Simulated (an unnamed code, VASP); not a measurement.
TaO3 in VASP and in the unnamed code

The input INCAR:

```
SYSTEM = TaO3
PREC     = Accurate       ! precision mode
ENCUT    = 520            ! plane-wave cutoff, eV
EDIFF    = 1E-6           ! SCF threshold, eV
ISMEAR   = 0              ! smearing method
SIGMA    = 0.1            ! smearing width, eV
LREAL    = .False.        ! projectors in reciprocal space
LASPH    = .True.         ! aspherical terms in the spheres
NELM     = 200            ! most SCF steps
ALGO     = Normal         ! electronic algorithm
ISIF     = 2              ! what is computed and relaxed
LWAVE    = .False.        ! write WAVECAR
LCHARG   = .True.         ! write CHGCAR
ISPIN    = 2              ! spin polarisation
MAGMOM   = 0 0 0 2        ! initial moments
LORBIT   = 11             ! projections on sites
LMAXMIX  = 4              ! l up to which the mixer works
LDIPOL   = .True.       
IDIPOL   = 3            
DIPOL    = 0.5 0.5 0.305
GGA      = PE             ! functional
IVDW     = 12             ! dispersion correction
LELF     = .True.         ! ELF
LVHAR    = .True.       
LVACPOTAV= .True.       
NBANDS   = 26             ! bands
GGA_COMPAT= .False.      
NELMDL   = -8
```

The input KPOINTS:

```
regular mesh
0
Gamma
  9 9 1
  0 0 0
```

POSCAR

```
TaO3
1.0
    3.0283507987      0.0000000000      0.0000000000
   -1.5141753994      2.6226287233      0.0000000000
    0.0000000000      0.0000000000     19.2525760668
Ta O
1 3
Direct
    0.0000000000      0.0000000000      0.2662650450
    0.3333333333      0.6666666667      0.3247656856
    0.6666666667      0.3333333333      0.2077644044
    0.5555555556      0.4444444444      0.4218955447
```

Input for the unnamed code:

```yaml
crystal:
  lattice:
    - [3.0283507987, 0.0, 0.0]
    - [-1.5141753994, 2.6226287233, 0.0]
    - [0.0, 0.0, 19.2525760668]
  atoms:
    - { symbol: Ta, position: [0.0, 0.0, 0.266265045] }
    - { symbol: O, position: [0.3333333333, 0.6666666667, 0.3247656856] }
    - { symbol: O, position: [0.6666666667, 0.3333333333, 0.2077644044] }
    - { symbol: O, position: [0.5555555556, 0.4444444444, 0.4218955447], spin: 2.0 }
basis:
  ecutwfc: 420
kpoints:
  mp_grid: { grid: [9, 9, 1] }
hamiltonian:
  xc: pbe
  pseudopotentials: { kind: paw, paw: { folder: soft_1 } }
  dispersion: d3bj
scf:
  occupations: { method: gaussian, width: 0.1 }
output:
  forces: true
  eigenvalues: true
  populations: true
  write_density: true
  write_potential: true
  elf: true
  volumetric_format: npy
magnetization:
  spin_polarized: true
efield:
  axis: 3
  dipole_correction: true
  ramp_width: 0.04
```

Alike in both runs: task single point; functional PBE; dispersion D3(BJ); k mesh 9 × 9 × 1; occupations gaussian, width 0.1 eV; collinear spin.

```csv
,VASP,unnamed code
version,VASP 6.6.1,unnamed code
potentials or method,"VASP PAW PBE potentials, release 64 (Ta_pv, O)","scalar-relativistic, plane waves, PAW"
plane-wave cutoff (eV),520,420
valence electrons in the cell,29,31
```

```csv
,VASP,unnamed code,unnamed code less VASP
gap on the k mesh at the Fermi level (eV),none,none,-
rms of the force components (eV/Å),0.393,0.424,+0.0304
net moment per atom (μB),0.45,0.45,+0.001
size of the moment on the site where the two differ most (μB),1.51,1.69,+0.182
"work function, face that differs most (eV)",5.18,5.13,-0.046
```

Site moments also hang on the region over which each program counts them. Atom by atom the forces differ by 0.042 eV/Å (rms over components). A gap of «none» marks a metal or a gap that the smearing closes. VASP's potentials hold 29 valence electrons a cell and the unnamed code's 31, so a difference there can come from the potentials and not from the codes. The unnamed code's warnings: xc potential rough in thin density.

Neither program's run includes spin-orbit coupling.

Time and hardware:

- unnamed code: 37 s of wall time on 1 thread of an Arm Neoverse V1, started by `dft run input.yaml --threads 1 --pin off --max-ram 3072MiB --backend cpu --events-out ev --progress --plain --runs-dir out`.

Each run was timed once on a host shared with other jobs, which can slow it. A run may also have computed things that aren't shown. The unnamed code was a development build.
